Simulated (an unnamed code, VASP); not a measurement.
## Sc3SbP2: VASP beside the unnamed code

```xyz
6
Lattice="3.9024 0.0000 0.0000 0.0000 3.9024 0.0000 0.0000 0.0000 7.8334" Properties=species:S:1:pos:R:3 pbc="T T T"
Sc    0.0000    0.0000    0.0000
Sc    1.9512    0.0000    5.0562
Sc    0.0000    1.9512    2.7772
Sb    1.9512    1.9512    0.0000
P     1.9512    0.0000    2.4521
P     0.0000    1.9512    5.3812
```

Change from the starting cell: species swapped into the Mn3CoAs2 type (P-4m2, No. 115).

Alike in both runs: functional PBE; k mesh 10 × 10 × 6; occupations gaussian, width 0.1 eV; no spin polarisation.

The unnamed code relaxed the structure, and its values are those at the end. VASP's run is a single point on that final structure, the one shown.

|  | VASP | unnamed code |
| --- | --- | --- |
| version | VASP 6.6.1 | unnamed code |
| potentials or method | VASP PAW PBE potentials, release 64 (Sc_sv, Sb, P) | scalar-relativistic, plane waves, PAW |
| plane-wave cutoff (eV) | 520 | 420 |
| valence electrons in the cell | 48 | 58 |

|  | VASP | unnamed code | unnamed code less VASP |
| --- | --- | --- | --- |
| gap on the k mesh at the Fermi level (eV) | none | none | - |
| pressure (GPa) | 0.1 | 0.0 | -0.10 |
| rms of the force components (eV/Å) | 0.010 | 0.003 | -0.0070 |

A gap of «none» marks a metal or a gap that the smearing closes. VASP's potentials hold 48 valence electrons a cell and the unnamed code's 58, so a difference there can come from the potentials and not from the codes.

Spin-orbit coupling is off throughout.

How long it took:

|  | VASP | unnamed code |
| --- | --- | --- |
| wall time | not given | 191 s |
| run on | 1 core | 1 thread |
| processor | Intel Xeon Platinum 8488C (Sapphire Rapids) | Intel Xeon at 2.7 GHz |
| launch command | `mpirun -np 1 vasp_std > vasp.out` | `dft run input.yaml --threads 1 --pin off --max-ram 2560MiB --backend cpu --events-out ev --progress --plain --runs-dir out` |

Each time is that of a single run on a shared host, so it is rough. The unnamed code's time covers its whole relaxation, of 5 steps. The unnamed code was a development build. These times show the scale of the cost.
